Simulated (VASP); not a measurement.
# CdTe (Imm2) in VASP: a series of runs

CdTe is run at these levels: PBEsol; tasks: single point.

All numbers are computed with VASP 6.6.1; they aren't measurements. Logs are shortened: lines on timing, memory, paths and dates and some standing lists are left out, and cuts for length are marked.

### Step 1. The cell of the first run

The structure is orthorhombic, space group Imm2 (No. 44). The conventional cell has a = 4.512 Å, b = 4.512 Å, c = 6.381 Å, α = 90.00°, β = 90.00°, γ = 90.00°. Within 3.6 Å of Cd (site symmetry mm2) lie 4 Te at 2.74 to 2.78 Å. Within 3.6 Å of Te (site symmetry mm2) lie 4 Cd at 2.74 to 2.78 Å.

### Step 2. Single point, PBEsol (atoms displaced along a vibrational mode, the cell strained)

Contents of INCAR:

```
SYSTEM = CdTe
PREC = Accurate
ENCUT = 500
EDIFF = 1E-6
ISMEAR = 0
SIGMA = 0.05
LREAL = .False.
LASPH = .True.
NELM = 120
ALGO = Normal
ISIF = 2
LWAVE = .False.
LCHARG = .False.
GGA = PS
NBANDS = 16
GGA_COMPAT = .False.
```

Contents of KPOINTS:

```
regular mesh
0
Gamma
  8 8 8
  0 0 0
```

Contents of POSCAR:

```
CdTe
1.0
    0.0000000000      3.1906193747      3.1906193747
    3.1906193747      0.0000000000      3.1906193747
    3.1906193747      3.1906193747      0.0000000000
Cd Te
1 1
Direct
   -0.0027120252      0.0027120252     -0.0027120252
    0.7523892602      0.7476107398      0.7523892602
```

Potentials or basis: VASP PAW PBE potentials, release 64 (Cd, Te).

Launch:

```sh
$ cat potpaw_PBE.64/Cd/POTCAR potpaw_PBE.64/Te/POTCAR > POTCAR
$ mpirun -np 1 vasp_std > vasp.out
```

OUTCAR:

```text
SYSTEM = CdTe
   PREC = Accurate
   ENCUT = 500
   EDIFF = 1E-6
   ISMEAR = 0
   LREAL = .False.
   LASPH = .True.
   NELM = 120
   ISIF = 2
   GGA = PS

 ion  position               nearest neighbor table
   1  0.997  0.003  0.997-   2 2.74   2 2.74   2 2.78   2 2.78
   2  0.752  0.748  0.752-   1 2.74   1 2.74   1 2.78   1 2.78

  LATTYP: Found a face centered cubic cell.
 ALAT       =     6.3812387494

  Lattice vectors:

 A1 = (   0.0000000000,   3.1906193747,   3.1906193747)
 A2 = (   3.1906193747,   0.0000000000,   3.1906193747)
 A3 = (   3.1906193747,   3.1906193747,   0.0000000000)

Analysis of symmetry for initial positions (statically):
=====================================================================
 Subroutine PRICEL returns:
 Original cell was already a primitive cell.

 Routine SETGRP: Setting up the symmetry group for a
 face centered cubic supercell.

 Subroutine GETGRP returns: Found  4 space group operations
 (whereof  4 operations were pure point group operations)
 out of a pool of 48 trial point group operations.

The static configuration has the point symmetry C_2v.

Analysis of symmetry for dynamics (positions and initial velocities):
=====================================================================
 Subroutine PRICEL returns:
 Original cell was already a primitive cell.

 Routine SETGRP: Setting up the symmetry group for a
 face centered cubic supercell.

 Subroutine GETGRP returns: Found  4 space group operations
 (whereof  4 operations were pure point group operations)
 out of a pool of 48 trial point group operations.

The dynamic configuration has the point symmetry C_2v.

 Subroutine INISYM returns: Found  4 space group operations
 (whereof  4 operations are pure point group operations),
 and found     1 'primitive' translations

----------------------------------------------------------------------------------------

                                     Primitive cell

  volume of cell :      64.9613

  direct lattice vectors                    reciprocal lattice vectors
     0.000000000  3.190619375  3.190619375    -0.156709385  0.156709385  0.156709385
     3.190619375  0.000000000  3.190619375     0.156709385 -0.156709385  0.156709385
     3.190619375  3.190619375  0.000000000     0.156709385  0.156709385 -0.156709385

  length of vectors
     4.512217192  4.512217192  4.512217192     0.271428617  0.271428617  0.271428617

[... 73 lines left out ...]
   ICHARG =      2    charge: 1-file 2-atom 10-const
   ISPIN  =      1    spin polarized calculation?
   LNONCOLLINEAR =      F non collinear calculations
   LSORBIT =      F    spin-orbit coupling
   LASPH  =      T    aspherical Exc in radial PAW
   ENCUT  =  500.0 eV  36.75 Ry    6.06 a.u.   8.23  8.23  8.23*2*pi/ulx,y,z
   NELM   =    120;   NELMIN=  2; NELMDL= -5     # of ELM steps
   EDIFF  = 0.1E-05   stopping-criterion for ELM
   LREAL  =      F    real-space projection
   EDIFFG = 0.1E-04   stopping-criterion for IOM
   NSW    =      0    number of steps for IOM
   IBRION =     -1    ionic relax: 0-MD 1-quasi-New 2-CG
   NFREE  =      0    steps in history (QN), initial steepest desc. (CG)
   ISIF   =      2    stress and relaxation
   ISYM   =      2    0-nonsym 1-usesym 2-fastsym
   POTIM  = 0.5000    time-step for ionic-motion
   TEBEG  =    0.0;   TEEND  =   0.0 temperature during run
   PSTRESS=    0.0 pullay stress
   NELECT =      18.0000    total number of electrons
   NUPDOWN=      -1.0000    fix difference up-down
   EMIN   =  10.00;   EMAX   =-10.00  energy-range for DOS
   EFERMI =   0.00;   METHOD = LEGACY
   ISMEAR =     0;   SIGMA  =   0.05  broadening in eV -4-tet -1-fermi 0-gaus
   EFERMI_NEDOS =   21; number of points for ismear=-14 and -15
   IALGO  =     38    algorithm
   IMIX   =      4    mixing-type and parameters
     AMIX     =   0.40;   BMIX     =  1.00
     AMIX_MAG =   1.60;   BMIX_MAG =  1.00
  volume/ion in A,a.u.               =      32.48       219.19
  Fermi-wavevector in a.u.,A,eV,Ry     =   1.067286  2.016877 15.498378  1.139099
  Thomas-Fermi vector in A             =   2.202897
   LORBIT       =      0    0 simple, 1 ext, 2 COOP (PROOUT), +10 PAW based schemes
   GGA     = PS    functional components
   LHFCALC =     F    Hartree Fock is set to
   AEXX    =    0.0000 exact exchange contribution
   IVDW    =     0    specifies the selected vdW correction
   LEPSILON=     F    determine dielectric tensor
   LRPA    =     F    only Hartree local field effects (RPA)
 non-spin polarized calculation
 Gauss-broadening in eV      SIGMA  =   0.05
  energy-cutoff  :      500.00
  volume of cell :       64.96
 maximum number of plane-waves:      1676
 NGX is ok and might be reduce to    36
   NGX = 17   NGY = 17   NGZ = 17

 number of electron      18.0000000 magnetization

 Free energy of the ion-electron system (eV)
  ---------------------------------------------------
  ext. energy  EPLUGINS =         0.00000000
  ---------------------------------------------------
  free energy    TOTEN  =        -5.45939253 eV

  energy without entropy =       -5.45939253  energy(sigma->0) =       -5.45939253

 E-fermi :   2.9095     XC(G=0):  -8.9896

 val. band max:        2.6715803281   @ k =   0.0000   0.0000   0.0000
 cond. band min:       3.4497755598   @ k =   0.0000   0.0000   0.0000
 fundamental gap:      0.7781952317
 Fermi energy:         2.9095111818

 k-point     1 :       0.0000    0.0000    0.0000
  band No.  band energies     occupation
      1      -8.8467      2.00000
      2      -5.8023      2.00000
      3      -5.7851      2.00000
      4      -5.7686      2.00000
      5      -5.4839      2.00000
      6      -5.4832      2.00000
[... 433 lines left out ...]
      3      -5.7052      2.00000
      4      -5.4841      2.00000
      5      -5.4784      2.00000
      6      -5.1463      2.00000
[... 8 lines left out ...]
     15      11.6132      0.00000
     16      12.9773      0.00000

 [... further k-points ...]
[... 5 lines left out ...]
  --------------------------------------------------------------------------------------
  -------------------------------------------------------------------------------------
  Total        1.0437126      1.0343398      1.0437126      0.0000000      0.0000000      0.2515679
  in kB       25.7416588     25.5104909     25.7416588      0.0000000      0.0000000      6.2045566
  external PRESSURE =      25.6646028 kB  Pullay stress =       0.0000000 kB

 VOLUME and BASIS-vectors are now :
 -----------------------------------------------------------------------------
  energy-cutoff  :      500.00
  volume of cell :       64.96
      direct lattice vectors                 reciprocal lattice vectors
     0.000000000  3.190619375  3.190619375    -0.156709385  0.156709385  0.156709385
     3.190619375  0.000000000  3.190619375     0.156709385 -0.156709385  0.156709385
     3.190619375  3.190619375  0.000000000     0.156709385  0.156709385 -0.156709385

 POSITION                                       TOTAL-FORCE (eV/Angst)
 -----------------------------------------------------------------------------------
      3.19062      6.36393      3.19062        -0.000000      0.173277     -0.000000
      4.78593      4.80118      4.78593         0.000000     -0.173277      0.000000
 -----------------------------------------------------------------------------------
    total drift:                                0.000000     -0.000159      0.000000

  FREE ENERGIE OF THE ION-ELECTRON SYSTEM (eV)
  ---------------------------------------------------
  free  energy   TOTEN  =        -5.4593925288 eV

  energy  without entropy=       -5.4593925288  energy(sigma->0) =       -5.45939253
```

OSZICAR:

```text
N       E                     dE             d eps       ncg     rms          rms(c)
DAV:   1     0.985856165477E+02    0.98586E+02   -0.82318E+03  3072   0.952E+02
DAV:   2    -0.227551643943E+01   -0.10086E+03   -0.96057E+02  3656   0.235E+02
DAV:   3    -0.568472092232E+01   -0.34092E+01   -0.34046E+01  3776   0.450E+01
DAV:   4    -0.571539881950E+01   -0.30678E-01   -0.30677E-01  4520   0.374E+00
DAV:   5    -0.571550530239E+01   -0.10648E-03   -0.10648E-03  3896   0.182E-01    0.605E+00
DAV:   6    -0.547876118914E+01    0.23674E+00   -0.43567E-01  3672   0.866E+00    0.494E+00
DAV:   7    -0.546029022559E+01    0.18471E-01   -0.10674E-01  3728   0.219E+00    0.193E+00
DAV:   8    -0.545938128941E+01    0.90894E-03   -0.10867E-02  3344   0.121E+00    0.512E-01
DAV:   9    -0.545934985580E+01    0.31434E-04   -0.74528E-04  3648   0.308E-01    0.130E-01
DAV:  10    -0.545937418736E+01   -0.24332E-04   -0.10539E-04  3784   0.939E-02    0.571E-02
DAV:  11    -0.545939492841E+01   -0.20741E-04   -0.47393E-05  3480   0.465E-02    0.431E-02
DAV:  12    -0.545939277699E+01    0.21514E-05   -0.42825E-06  3504   0.160E-02    0.216E-02
DAV:  13    -0.545939252884E+01    0.24815E-06   -0.65103E-07  2704   0.385E-03
   1 F= -.54593925E+01 E0= -.54593925E+01  d E =-.813928E-14
```

Wall time 32 s (1 thread of Intel Xeon 6975P-C (Granite Rapids), shared host); peak memory 0.26 GiB.

What came out:

* Free energy: -5.4594 eV
* Pressure: 2.6 GPa
* Largest force: 0.173 eV/Å
* Band gap on the k mesh: 0.78 eV

Forces in eV/Å, atoms in the order of the input:
```
Cd   0.000  0.173  0.000
Te   0.000 -0.173  0.000
```

Levels at points of the mesh, in eV from the valence-band top:
```csv
k point,band 6,band 7,band 8,band 9,band 10,band 11,band 12,band 13
"(0.00, 0.00, 0.00)",-8.15,-0.05,-0.02,0.00,0.78,4.46,4.48,4.51
"(0.50, 0.00, 0.00)",-7.77,-4.74,-0.91,-0.84,1.72,5.01,5.13,6.90
"(0.00, 0.50, 0.00)",-7.77,-4.81,-0.92,-0.85,1.78,5.04,5.16,6.94
"(0.50, 0.50, 0.00)",-7.62,-4.61,-2.08,-2.08,2.35,2.55,8.96,9.28
"(0.50, 0.00, 0.50)",-7.62,-4.61,-2.09,-2.06,2.34,2.57,8.96,9.24
```

Caveat: the cell differs from its parent crystal (atoms displaced along a vibrational mode, the cell strained); the PAW data sets were made with another functional, which shifts forces and pressure a little; spin-orbit coupling is left out, which moves the levels of the heavy elements.

(Continued in part 2 of 2.)
